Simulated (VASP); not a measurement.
**Sn: single point with PBE**

The system is Sn.

```xyz
2
Lattice="-3.0230 3.0230 1.5128 3.0230 -3.0230 1.5128 3.0230 3.0230 -1.5128" Properties=species:S:1:pos:R:3 pbc="T T T"
Sn    0.0000    3.0230    0.7564
Sn    0.0000    0.0000    0.0000
```

This cell differs from its parent crystal: ratio of the length along z to the lengths across it x 0.92, volume and fractional coordinates fixed.

| Property | Result |
| --- | --- |
| Program | VASP 6.6.1 |
| Task | single point |
| Functional | PBE |
| Potentials or basis | VASP PAW PBE potentials, release 64 (Sn_d) |
| Cutoff | 520 eV |
| k mesh | 18 × 18 × 18 |
| Occupations | gaussian, width 0.15 eV |
| Spin | no spin polarisation |

- Pressure: 1.8 GPa
- Band gap on the k mesh: zero (bands 14 and 15 overlap by 3.67 eV)

Stress tensor (GPa, compression positive):
```
-0.15  0.00  0.00
 0.00 -0.15  0.00
 0.00  0.00  5.60
```

Levels at points of the mesh, in eV from the Fermi level:
```csv
k point,band 10,band 11,band 12,band 13,band 14,band 15,band 16,band 17,band 18,band 19
"(0.00, 0.00, 0.00)",-21.19,-11.01,-4.53,-2.23,-2.23,2.74,5.37,5.37,8.00,8.24
"(0.50, 0.00, 0.00)",-21.18,-6.29,-5.02,-2.40,-1.95,-0.69,2.44,2.78,4.45,6.78
"(0.50, 0.50, 0.00)",-21.28,-8.97,-8.97,0.17,0.17,0.90,0.90,7.41,7.41,9.80
"(0.50, 0.50, 0.50)",-21.32,-7.88,-7.88,-4.75,-4.75,6.63,6.63,8.05,8.05,11.95
```

Wall time 3.9 min on 1 thread of Intel(R) Xeon(R) 6975P-C (Granite Rapids), with other jobs on the host, peak memory 0.53 GiB.

Caveat: the stress differs along the axes, from -0 to 6 GPa; spin-orbit coupling is left out, which moves the levels of the heavy elements.
